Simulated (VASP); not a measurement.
# CdInS2 (P-3m1) in VASP: notebook, part 2 of 3

VASP 6.6.1. The steps go on from the part before.

### Step 3. Relaxation of cell and atoms, PBE, target pressure 5 GPa, at which the enthalpy is minimised

This run uses another cell than the first one, of 22.08 Å³/atom.

The input, INCAR:

```
SYSTEM = CdInS2
  PREC = Accurate
  ENCUT = 600
  EDIFF = 1E-6
  ISMEAR = 1
  SIGMA = 0.1
  LREAL = .False.
  LASPH = .True.
  NELM = 100
  ALGO = Normal
  ISIF = 3
  LWAVE = .False.
  LCHARG = .False.
  GGA = PE
  IBRION = 2
  NSW = 80
  EDIFFG = -0.01
  PSTRESS = 50.0
```

The input, KPOINTS:

```
regular mesh
0
Gamma
  6 6 3
  0 0 0
```

The input, POSCAR:

```
CdInS2
1.0
    3.8694961400      0.0000000000      0.0000000000
   -1.9347480700      3.3510819600      0.0000000000
    0.0000000000      0.0000000000      6.8105290000
Cd In S
1 1 2
Direct
    0.0000000000      0.0000000000      0.0000000000
    0.0000000000      0.0000000000      0.5000000000
    0.6666666700      0.3333333300      0.7550490000
    0.3333333300      0.6666666700      0.2449510000
```

Potentials or basis: VASP PAW PBE potentials, release 64 (Cd, In_d, S).

Started as:

```sh
$ cat potpaw_PBE.64/Cd/POTCAR potpaw_PBE.64/In_d/POTCAR potpaw_PBE.64/S/POTCAR > POTCAR
$ mpirun -np 1 vasp_std > vasp.out
```

OUTCAR:

```text
SYSTEM = CdInS2
   PREC = Accurate
   ENCUT = 600
   EDIFF = 1E-6
   ISMEAR = 1
   LREAL = .False.
   LASPH = .True.
   NELM = 100
   ISIF = 3
   GGA = PE
   IBRION = 2
   NSW = 80
   EDIFFG = -0.01
   PSTRESS = 50.0

 ion  position               nearest neighbor table
   1  0.000  0.000  0.000-   3 2.79   4 2.79   3 2.79   4 2.79   3 2.79   4 2.79   2 3.41   2 3.41

   2  0.000  0.000  0.500-   3 2.83   4 2.83   3 2.83   4 2.83   3 2.83   4 2.83   1 3.41   1 3.41

   3  0.667  0.333  0.755-   1 2.79   1 2.79   1 2.79   2 2.83   2 2.83   2 2.83
   4  0.333  0.667  0.245-   1 2.79   1 2.79   1 2.79   2 2.83   2 2.83   2 2.83

  LATTYP: Found a hexagonal cell.
 ALAT       =     3.8694961400
 C/A-ratio  =     1.7600557679

  Lattice vectors:

[... 180 lines left out ...]
  FORCE on cell =-STRESS in cart. coord.  units (eV):
  Direction    XX          YY          ZZ          XY          YZ          ZX
  --------------------------------------------------------------------------------------
  -------------------------------------------------------------------------------------
  Total        0.1146066      0.1146066      0.1443612      0.0000000      0.0000000      0.0000000
  in kB        2.0792168      2.0792168      2.6190326      0.0000000      0.0000000      0.0000000
  external PRESSURE =     -47.7408446 kB  Pullay stress =      50.0000000 kB
[... 147 lines left out ...]
--------------------------------------- Ionic step        5  -------------------------------------------

 number of electron      37.0000014 magnetization

 Free energy of the ion-electron system (eV)
  ---------------------------------------------------
  ext. energy  EPLUGINS =         0.00000000
  ---------------------------------------------------
  free energy    TOTEN  =       -12.98759442 eV

  energy without entropy =      -12.98385960  energy(sigma->0) =      -12.98634948

 E-fermi :   6.0994     XC(G=0): -10.4175

 val. band max:        6.0983889737   @ k =   0.5000   0.0000   0.0000
 cond. band min:       6.1454433216   @ k =   0.1667   0.0000   0.0000
 fundamental gap:      0.0470543478
 Fermi energy:         6.0994157374

 k-point     1 :       0.0000    0.0000    0.0000
  band No.  band energies     occupation
      1      -8.7514      2.00000
      2      -8.7313      2.00000
      3      -8.7313      2.00000
      4      -8.6432      2.00000
      5      -8.6432      2.00000
      6      -8.3757      2.00000
[... 449 lines left out ...]
  energy  without entropy=      -12.9838595972  energy(sigma->0) =      -12.98634948

  enthalpy is  TOTEN    =       -10.4205467938 eV   P V=        2.5670476237

 reached required accuracy - stopping structural energy minimisation
```

OSZICAR:

```text
N       E                     dE             d eps       ncg     rms          rms(c)
DAV:   1     0.344776851861E+03    0.34478E+03   -0.19567E+04   748   0.201E+03
[... 44 lines left out ...]
       N       E                     dE             d eps       ncg     rms          rms(c)
DAV:   1    -0.129912940525E+02   -0.15895E-02   -0.23481E-01   814   0.399E+00    0.390E-01
DAV:   2    -0.129889360314E+02    0.23580E-02   -0.63075E-03  1072   0.107E+00    0.230E-01
DAV:   3    -0.129877474153E+02    0.11886E-02   -0.92659E-04  1056   0.506E-01    0.963E-02
DAV:   4    -0.129875911247E+02    0.15629E-03   -0.32484E-04  1114   0.226E-01    0.375E-02
DAV:   5    -0.129875935441E+02   -0.24194E-05   -0.35090E-05  1004   0.538E-02    0.204E-02
DAV:   6    -0.129875944175E+02   -0.87342E-06   -0.16848E-06   636   0.174E-02
   5 F= -.10420547E+02 E0= -.10419302E+02  d E =-.419993E-02
```

It took 72 s on 1 thread of Intel Xeon 8481C, shared host; peak memory 0.27 GiB.

What came out:

```
Free energy                                                : -12.9876 eV
Relaxed volume                                             : 20.56 Å³/atom
Relaxed cell                                               : a = 3.760 Å, b = 3.760 Å, c = 6.718 Å, α = 90.00°, β = 90.00°, γ = 120.00°
Space group after relaxing (to 0.1 Å)                      : P-3m1 (No. 164)
Energy change on relaxing (the run minimises the enthalpy) : +22.9 meV/atom
Ionic steps                                                : 5
Pressure after relaxing                                    : 5.0 GPa
Largest force after relaxing                               : 0.007 eV/Å
Band gap on the k mesh                                     : zero (an odd number of electrons rules out a gap without spin polarisation)
```

Forces in eV/Å, atoms in the order of the input:
```
Cd   0.000  0.000  0.000
In   0.000  0.000  0.000
S    0.000  0.000  0.007
S    0.000  0.000 -0.007
```

Step by step:
```csv
step,energy change (eV),largest force (eV/Å),pressure (GPa),volume (Å³)
1,0.0000,0.1293,0.23,88.31
2,0.1784,0.0248,7.49,80.17
3,0.0892,0.0684,5.00,82.47
4,0.0897,0.0324,5.02,82.35
5,0.0918,0.0074,5.04,82.26
```

Final structure:
```cif
data_structure
_symmetry_space_group_name_H-M 'P 1'
_symmetry_Int_Tables_number 1
_cell_length_a 3.7600
_cell_length_b 3.7600
_cell_length_c 6.7184
_cell_angle_alpha 90.000
_cell_angle_beta 90.000
_cell_angle_gamma 120.000
_cell_volume 82.26
loop_
_atom_site_label
_atom_site_type_symbol
_atom_site_fract_x
_atom_site_fract_y
_atom_site_fract_z
_atom_site_occupancy
Cd1 Cd 0.00000 0.00000 0.00000 1
In1 In 0.00000 0.00000 0.50000 1
S1 S 0.66667 0.33333 0.75650 1
S2 S 0.33333 0.66667 0.24350 1
```

Caveat: the cell is relaxed towards a set pressure, so the run minimises the enthalpy, not the energy; spin-orbit coupling is left out, which moves the levels of the heavy elements; an odd number of electrons without spin polarisation forces a metal; a magnetic or distorted state may lie lower.

### Step 4. Relaxation of cell and atoms, PBE, target pressure -2 GPa, at which the enthalpy is minimised

This run uses another cell than the first one, of 22.08 Å³/atom.

The input, INCAR:

```
SYSTEM = CdInS2
ALGO = Normal ; EDIFF = 1E-7
EDIFFG = -0.01 ; ENCUT = 600
GGA = PE ; IBRION = 2
ISIF = 3 ; ISMEAR = 1
LASPH = .True. ; LCHARG = .False.
LREAL = .False. ; LWAVE = .False.
NELM = 60 ; NSW = 80
PREC = Accurate ; PSTRESS = -20.0
SIGMA = 0.1
```

The input, KPOINTS:

```
k-points
0
Gamma
  6 6 3
  0 0 0
```

POSCAR is that of step 3.

Potentials or basis: VASP PAW PBE potentials, release 64 (Cd, In_d, S).

Started as:

```sh
$ cat potpaw_PBE.64/Cd/POTCAR potpaw_PBE.64/In_d/POTCAR potpaw_PBE.64/S/POTCAR > POTCAR
$ mpirun -np 1 vasp_std > vasp.out
```

OUTCAR:

```text
SYSTEM = CdInS2
   EDIFF = 1E-7
   EDIFFG = -0.01
   ENCUT = 600
   GGA = PE
   IBRION = 2
   ISIF = 3
   ISMEAR = 1
   LASPH = .True.
   LREAL = .False.
   NELM = 60
   NSW = 80
   PREC = Accurate
   PSTRESS = -20.0

 ion  position               nearest neighbor table
   1  0.000  0.000  0.000-   3 2.79   4 2.79   3 2.79   4 2.79   3 2.79   4 2.79   2 3.41   2 3.41

   2  0.000  0.000  0.500-   3 2.83   4 2.83   3 2.83   4 2.83   3 2.83   4 2.83   1 3.41   1 3.41

   3  0.667  0.333  0.755-   1 2.79   1 2.79   1 2.79   2 2.83   2 2.83   2 2.83
   4  0.333  0.667  0.245-   1 2.79   1 2.79   1 2.79   2 2.83   2 2.83   2 2.83

  LATTYP: Found a hexagonal cell.
 ALAT       =     3.8694961400
 C/A-ratio  =     1.7600557679

  Lattice vectors:

 A1 = (   3.8694961400,   0.0000000000,   0.0000000000)
 A2 = (  -1.9347480700,   3.3510819600,   0.0000000000)
 A3 = (   0.0000000000,   0.0000000000,   6.8105290000)

Analysis of symmetry for initial positions (statically):
=====================================================================
 Subroutine PRICEL returns:
 Original cell was already a primitive cell.

 Routine SETGRP: Setting up the symmetry group for a
 hexagonal supercell.

 Subroutine GETGRP returns: Found 12 space group operations
 (whereof 12 operations were pure point group operations)
 out of a pool of 24 trial point group operations.

The static configuration has the point symmetry D_3d.

Analysis of symmetry for dynamics (positions and initial velocities):
=====================================================================
 Subroutine PRICEL returns:
 Original cell was already a primitive cell.

 Routine SETGRP: Setting up the symmetry group for a
 hexagonal supercell.

 Subroutine GETGRP returns: Found 12 space group operations
 (whereof 12 operations were pure point group operations)
 out of a pool of 24 trial point group operations.

The dynamic configuration has the point symmetry D_3d.

 Subroutine INISYM returns: Found 12 space group operations
 (whereof 12 operations are pure point group operations),
 and found     1 'primitive' translations

----------------------------------------------------------------------------------------

                                     Primitive cell

  volume of cell :      88.3121

  direct lattice vectors                    reciprocal lattice vectors
     3.869496140  0.000000000  0.000000000     0.258431580  0.149205542  0.000000000
    -1.934748070  3.351081960  0.000000000     0.000000000  0.298411084  0.000000000
     0.000000000  0.000000000  6.810529000     0.000000000  0.000000000  0.146831472

  length of vectors
     3.869496140  3.869496143  6.810529000     0.298411084  0.298411084  0.146831472

  position of ions in fractional coordinates (direct lattice)
     0.000000000  0.000000000  0.000000000
     0.000000000  0.000000000  0.500000000
     0.666666670  0.333333330  0.755049000
     0.333333330  0.666666670  0.244951000

  ion indices of the primitive-cell ions
   primitive index   ion index
                 1           1
                 2           2
                 3           3
                 4           4

----------------------------------------------------------------------------------------

 KPOINTS: k-points

Automatic generation of k-mesh.
 Grid dimensions read from file:
 generate k-points for:    6    6    3

 Generating k-lattice:

  Cartesian coordinates                     Fractional coordinates (reciprocal lattice)
     0.043071930  0.024867590  0.000000000     0.166666667  0.000000000  0.000000000
     0.000000000  0.049735181  0.000000000     0.000000000  0.166666667  0.000000000
     0.000000000  0.000000000  0.048943824     0.000000000  0.000000000  0.333333333

  Length of vectors
     0.049735181  0.049735181  0.048943824

  Shift w.r.t. Gamma in fractional coordinates (k-lattice)
     0.000000000  0.000000000  0.000000000

 Subroutine IBZKPT returns following result:
 ===========================================

 Found     17 irreducible k-points:

 Following reciprocal coordinates:
            Coordinates               Weight
  0.000000  0.000000  0.000000      1.000000
  0.166667  0.000000  0.000000      6.000000
  0.333333  0.000000  0.000000      6.000000
  0.500000  0.000000  0.000000      3.000000
  0.166667  0.166667  0.000000      6.000000
  0.333333  0.166667  0.000000     12.000000
[... 9 lines left out ...]
 -0.166667  0.500000  0.333333     12.000000
  0.333333  0.333333  0.333333      4.000000
   k-points           NKPTS =     17   k-points in BZ     NKDIM =     17   number of bands    NBANDS=     22
   number of dos      NEDOS =    301   number of ions     NIONS =      4
   total plane-waves  NPLWV =  55296
   dimension x,y,z NGX =    32 NGY =   32 NGZ =   54
   dimension x,y,z NGXF=    64 NGYF=   64 NGZF=  108
   ions per type =               1   1   2
   NGX,Y,Z   is equivalent  to a cutoff of  13.75, 13.75, 13.18 a.u.
   NGXF,Y,Z  is equivalent  to a cutoff of  27.50, 27.50, 26.36 a.u.
 SYSTEM =  CdInS2
   PREC   = accura    normal or accurate (medium, high low for compatibility)
   ISTART =      0    job   : 0-new  1-cont  2-samecut
   ICHARG =      2    charge: 1-file 2-atom 10-const
   ISPIN  =      1    spin polarized calculation?
   LNONCOLLINEAR =      F non collinear calculations
   LSORBIT =      F    spin-orbit coupling
   LASPH  =      T    aspherical Exc in radial PAW
   ENCUT  =  600.0 eV  44.10 Ry    6.64 a.u.   7.73  7.73 13.60*2*pi/ulx,y,z
   NELM   =     60;   NELMIN=  2; NELMDL= -5     # of ELM steps
   EDIFF  = 0.1E-06   stopping-criterion for ELM
   LREAL  =      F    real-space projection
   EDIFFG = -.1E-01   stopping-criterion for IOM
   NSW    =     80    number of steps for IOM
   IBRION =      2    ionic relax: 0-MD 1-quasi-New 2-CG
   NFREE  =      1    steps in history (QN), initial steepest desc. (CG)
   ISIF   =      3    stress and relaxation
   ISYM   =      2    0-nonsym 1-usesym 2-fastsym
   POTIM  = 0.5000    time-step for ionic-motion
   TEBEG  =    0.0;   TEEND  =   0.0 temperature during run
   PSTRESS=  -20.0 pullay stress
   NELECT =      37.0000    total number of electrons
   NUPDOWN=      -1.0000    fix difference up-down
   EMIN   =  10.00;   EMAX   =-10.00  energy-range for DOS
   EFERMI =   0.00;   METHOD = LEGACY
   ISMEAR =     1;   SIGMA  =   0.10  broadening in eV -4-tet -1-fermi 0-gaus
   EFERMI_NEDOS =   21; number of points for ismear=-14 and -15
   IALGO  =     38    algorithm
   IMIX   =      4    mixing-type and parameters
     AMIX     =   0.40;   BMIX     =  1.00
     AMIX_MAG =   1.60;   BMIX_MAG =  1.00
  volume/ion in A,a.u.               =      22.08       148.99
  Fermi-wavevector in a.u.,A,eV,Ry     =   1.224998  2.314910 20.417169  1.500620
  Thomas-Fermi vector in A             =   2.360052
   LORBIT       =      0    0 simple, 1 ext, 2 COOP (PROOUT), +10 PAW based schemes
   GGA     = PE    functional components
   LHFCALC =     F    Hartree Fock is set to
   AEXX    =    0.0000 exact exchange contribution
   IVDW    =     0    specifies the selected vdW correction
   LEPSILON=     F    determine dielectric tensor
   LRPA    =     F    only Hartree local field effects (RPA)
 conjugate gradient relaxation of ions
 non-spin polarized calculation
 Methfessel and Paxton  Order N= 1 SIGMA  =   0.10
  energy-cutoff  :      600.00
  volume of cell :       88.31
 maximum number of plane-waves:      2965
 NGX is ok and might be reduce to    32

--------------------------------------- Ionic step        1  -------------------------------------------

 number of electron      36.9999999 magnetization

 Free energy of the ion-electron system (eV)
  ---------------------------------------------------
  ext. energy  EPLUGINS =         0.00000000
  ---------------------------------------------------
  free energy    TOTEN  =       -13.07939260 eV

  energy without entropy =      -13.07460416  energy(sigma->0) =      -13.07779645

 E-fermi :   5.2040     XC(G=0): -10.0687

 val. band max:        5.1830278040   @ k =   0.0000   0.0000   0.3333
 cond. band min:       5.2060924473   @ k =   0.5000   0.0000   0.0000
 fundamental gap:      0.0230646433
 Fermi energy:         5.2040409378

 k-point     1 :       0.0000    0.0000    0.0000
  band No.  band energies     occupation
      1      -9.4425      2.00000
      2      -9.4404      2.00000
      3      -9.4404      2.00000
      4      -9.3715      2.00000
      5      -9.3715      2.00000
      6      -8.6902      2.00000
[... 651 lines left out ...]
  enthalpy is  TOTEN    =       -14.2110674062 eV   P V=       -1.1501493410

--------------------------------------- Ionic step        7  -------------------------------------------

 number of electron      37.0000006 magnetization

 Free energy of the ion-electron system (eV)
  ---------------------------------------------------
  ext. energy  EPLUGINS =         0.00000000
  ---------------------------------------------------
  free energy    TOTEN  =       -13.06133518 eV

  energy without entropy =      -13.05863349  energy(sigma->0) =      -13.06043462

 E-fermi :   4.6502     XC(G=0):  -9.8651

 val. band max:        4.6010260987   @ k =   0.0000   0.0000   0.3333
 cond. band min:       4.6644057591   @ k =   0.5000   0.0000   0.0000
 fundamental gap:      0.0633796603
 Fermi energy:         4.6502129593

 k-point     1 :       0.0000    0.0000    0.0000
  band No.  band energies     occupation
      1      -9.8574      2.00000
      2      -9.8548      2.00000
      3      -9.8548      2.00000
      4      -9.7979      2.00000
      5      -9.7979      2.00000
      6      -8.8536      2.00000
[... 445 lines left out ...]
  FREE ENERGIE OF THE ION-ELECTRON SYSTEM (eV)
  ---------------------------------------------------
  free  energy   TOTEN  =       -13.0613351798 eV

  energy  without entropy=      -13.0586334929  energy(sigma->0) =      -13.06043462

  enthalpy is  TOTEN    =       -14.2112826105 eV   P V=       -1.1499474307

 reached required accuracy - stopping structural energy minimisation
```

Run time: 2.7 min. Hardware: 1 thread of Intel Xeon 8481C, shared host; peak memory 0.26 GiB.

What came out:

```
Free energy                                                : -13.0613 eV
Relaxed volume                                             : 23.03 Å³/atom
Relaxed cell                                               : a = 3.936 Å, b = 3.936 Å, c = 6.865 Å, α = 90.00°, β = 90.00°, γ = 120.00°
Space group after relaxing (to 0.1 Å)                      : P-3m1 (No. 164)
Energy change on relaxing (the run minimises the enthalpy) : +4.5 meV/atom
Ionic steps                                                : 7
Pressure after relaxing                                    : -2.0 GPa
Band gap on the k mesh                                     : zero (an odd number of electrons rules out a gap without spin polarisation)
```

Step by step:
| step | energy change (eV) | largest force (eV/Å) | pressure (GPa) | volume (Å³) |
| --- | --- | --- | --- | --- |
| 1 | 0.0000 | 0.1296 | 0.22 | 88.31 |
| 2 | 0.0247 | 0.1143 | -2.24 | 92.28 |
| 3 | 0.0203 | 0.1152 | -2.05 | 91.94 |
| 4 | 0.0192 | 0.0946 | -2.04 | 92.01 |
| 5 | 0.0192 | 0.0493 | -2.01 | 92.15 |
| 6 | 0.0185 | 0.0252 | -2.01 | 92.14 |
| 7 | 0.0181 | 0.0001 | -2.01 | 92.12 |

Final structure:
```
CELL_PARAMETERS angstrom
3.93642 0.00000 0.00000
-1.96821 3.40904 0.00000
0.00000 0.00000 6.86474
ATOMIC_POSITIONS crystal
Cd 0.00000 0.00000 0.00000
In 0.00000 0.00000 0.50000
S 0.66667 0.33333 0.76013
S 0.33333 0.66667 0.23987
```

Caveat: the cell is relaxed towards a set pressure, so the run minimises the enthalpy, not the energy; spin-orbit coupling is left out, which moves the levels of the heavy elements; an odd number of electrons without spin polarisation forces a metal; a magnetic or distorted state may lie lower.

### Step 5. Single point, PBE

This run uses another cell than the first one, of 22.13 Å³/atom.

The input, INCAR:

```
PREC = Accurate ; ENCUT = 520
EDIFF = 1E-7 ; ISMEAR = 1
SIGMA = 0.1 ; LREAL = False
LASPH = True ; NELM = 100
ALGO = Normal ; ISIF = 2
LWAVE = False ; LCHARG = False
GGA = PE ; NBANDS = 26
```

The input, KPOINTS:

```
Automatic mesh
0
Gamma
  6 6 3
```

The input, POSCAR:

```
CdInS2
1.0
    3.8743993184      0.0000000000      0.0000000000
   -1.9371996592      3.3553282341      0.0000000000
    0.0000000000      0.0000000000      6.8099693274
Cd In S
1 1 2
Direct
    0.0000000000      0.0000000000      0.0000000000
    0.0000000000      0.0000000000      0.5000000000
    0.6666666667      0.3333333333      0.7598518366
    0.3333333333      0.6666666667      0.2401481634
```

Started as:

```sh
$ cat potpaw_PBE.64/Cd/POTCAR potpaw_PBE.64/In_d/POTCAR potpaw_PBE.64/S/POTCAR > POTCAR
$ mpirun -np 1 vasp_std > vasp.out
```

Wall time 58 s (1 thread of Intel Xeon 8481C, shared host); peak memory 0.23 GiB.

Results (log left out):

| Quantity | Value |
| --- | --- |
| Free energy | -13.0829 eV |
| Pressure | 0.1 GPa |
| Largest force | 0.026 eV/Å |
| Band gap on the k mesh | zero (an odd number of electrons rules out a gap without spin polarisation) |

Forces in eV/Å, atoms in the order of the input:
```
Cd   0.000  0.000  0.000
In   0.000  0.000  0.000
S    0.000  0.000 -0.026
S    0.000  0.000  0.026
```

Levels at points of the mesh, in eV from the Fermi level:
| k point | band 14 | band 15 | band 16 | band 17 | band 18 | band 19 | band 20 | band 21 | band 22 | band 23 |
| --- | --- | --- | --- | --- | --- | --- | --- | --- | --- | --- |
| (0.00, 0.00, 0.00) | -2.48 | -1.94 | -1.94 | -1.79 | -1.43 | -1.43 | 1.96 | 4.50 | 4.98 | 4.98 |
| (0.50, 0.00, 0.00) | -4.94 | -4.36 | -3.40 | -3.15 | -1.57 | 0.01 | 1.93 | 2.05 | 3.91 | 4.22 |

Caveat: spin-orbit coupling is left out, which moves the levels of the heavy elements; an odd number of electrons without spin polarisation forces a metal; a magnetic or distorted state may lie lower.

(Part 2 of 3 ends here.)

The gap in the log of VASP goes by the Fermi energy; the results here count the filled bands.